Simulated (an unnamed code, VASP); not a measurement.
Ti in VASP and in the unnamed code

```
Ti
1.0
     2.95000    0.00000    0.00000
    -1.47500    2.55477    0.00000
     0.00000    0.00000    4.68600
Ti
2
Cartesian
  0.0000 1.2532 1.1715
  1.4750 0.8516 3.5145
```

Alike in both runs: task single point; functional r2SCAN; k mesh 18 × 18 × 10; occupations gaussian, width 0.15 eV; no spin polarisation.

|  | VASP | unnamed code |
| --- | --- | --- |
| version | VASP 6.6.1 | unnamed code |
| potentials or method | VASP PAW PBE potentials, release 64 (Ti_sv) | scalar-relativistic, plane waves, PAW |
| plane-wave cutoff (eV) | 520 | 500 |
| valence electrons in the cell | 24 | 24 |

```csv
,VASP,unnamed code,unnamed code less VASP
gap on the k mesh at the Fermi level (eV),none,none,-
pressure (GPa),-2.2,-2.6,-0.38
"traceless stress, the component that is largest in VASP (GPa)",-4.89,-4.84,+0.054
rms of the force components (eV/Å),0.295,0.294,-0.0013
```

VASP's potentials were made for PBE, not for r2SCAN. Atom by atom the forces differ by 0.001 eV/Å (rms over components). A gap of «none» marks a metal or a gap that the smearing closes.

Time and hardware:

- unnamed code: 57 s of wall time on 1 thread of an AMD EPYC (Zen 3), started by `dft run input.yaml --threads 1 --pin off --max-ram 2560MiB --backend cpu --events-out ev --progress --plain --runs-dir out`.

Each run was timed once on a shared host, so it is rough. A run may also have computed things that aren't shown. The unnamed code was a development build. These times show the scale of the cost.
